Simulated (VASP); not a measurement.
A run of VASP 6.6.1 is set up as follows.

File INCAR:

```
PREC = Accurate ; ENCUT = 520
EDIFF = 1E-6 ; ISMEAR = -1
SIGMA = 0.02 ; LREAL = F
LASPH = T ; NELM = 60
ALGO = Normal ; ISIF = 2
LWAVE = F ; LCHARG = T
GGA = PE ; LELF = T
LVHAR = T ; NBANDS = 14
```

The input KPOINTS:

```
regular mesh
0
Gamma
  8 8 8
```

File POSCAR:

```
NaCl
1.0
    0.0000000000      2.9148067784      2.7630904451
    2.9148067784      0.0000000000      2.7630904451
    2.9148067784      2.9148067784      0.0000000000
Na Cl
1 1
Direct
    0.0000000000      0.0000000000      0.0000000000
    0.5000000000      0.5000000000      0.5000000000
```

Potentials or basis: VASP PAW PBE potentials, release 64 (Na_pv, Cl).

The run is started by

```bash
$ cat potpaw_PBE.64/Na_pv/POTCAR potpaw_PBE.64/Cl/POTCAR > POTCAR
$ mpirun -np 1 vasp_std > vasp.out
```

Estimate the band gap on the k mesh.

4.92 eV.

Estimate the pressure.

-0.2 GPa.

Stress tensor (GPa, compression positive):
```
-0.87  0.00  0.00
 0.00 -0.87  0.00
 0.00  0.00  1.07
```

Caveat: the cell differs from its parent crystal (epitaxial xy strain +4.0%). A k mesh can miss the band edges.

Time and hardware: the PBE single point behind this (2 atoms in its input) took 18 s (wall time) on one MPI rank of AMD EPYC 9R45 (Zen 5). The host was shared with other jobs, which can slow a run.
